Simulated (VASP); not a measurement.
**AlN: single point with LDA**

AlN:

```xyz
4
Lattice="3.1271 0.0000 0.0000 -1.5636 2.7082 0.0000 0.0000 0.0000 5.0154" Properties=species:S:1:pos:R:3 pbc="T T T"
Al    0.0000    1.8054    0.0089
Al    1.5636    0.9027    2.5166
N     0.0000    1.8054    1.9220
N     1.5636    0.9027    4.4297
```

```json
{
 "Program": "VASP 6.6.1",
 "Task": "single point",
 "Functional": "LDA",
 "Potentials or basis": "VASP PAW LDA potentials, release 64 (Al, N)",
 "Cutoff": "600 eV",
 "k mesh": "8 × 8 × 6",
 "Occupations": "gaussian, width 0.05 eV",
 "Spin": "no spin polarisation"
}
```

* Pressure: -7.2 GPa
* Largest force: 0.005 eV/Å
* Band gap on the k mesh: 4.09 eV

Forces in eV/Å, atoms in the order of the input:
```
Al   0.000  0.000  0.005
Al   0.000  0.000  0.005
N    0.000  0.000 -0.005
N    0.000  0.000 -0.005
```

Levels at points of the mesh, in eV from the valence-band top:
```
           k point  band 4  band 5  band 6  band 7  band 8  band 9  band 10  band 11  band 12  band 13
(0.00, 0.00, 0.00)   -0.84   -0.84   -0.20   -0.20    0.00    4.09     6.42    10.34    10.85    10.85
(0.50, 0.00, 0.00)   -4.16   -3.33   -2.07   -1.77   -0.68    5.62     5.64     7.94    10.02    10.65
(0.00, 0.00, 0.50)   -3.31   -0.53   -0.53   -0.53   -0.53    6.29     6.29    10.01    10.01    11.17
(0.50, 0.00, 0.50)   -5.58   -1.45   -1.45   -1.36   -1.36    5.14     5.14     8.98     8.98    11.47
```

Wall time 44 s on 1 thread of Intel Xeon 8259CL, on a shared host, peak memory 0.16 GiB.

Caveat: the cell stands under tension. A hybrid or GW would open this gap; LDA tends to underestimate it.
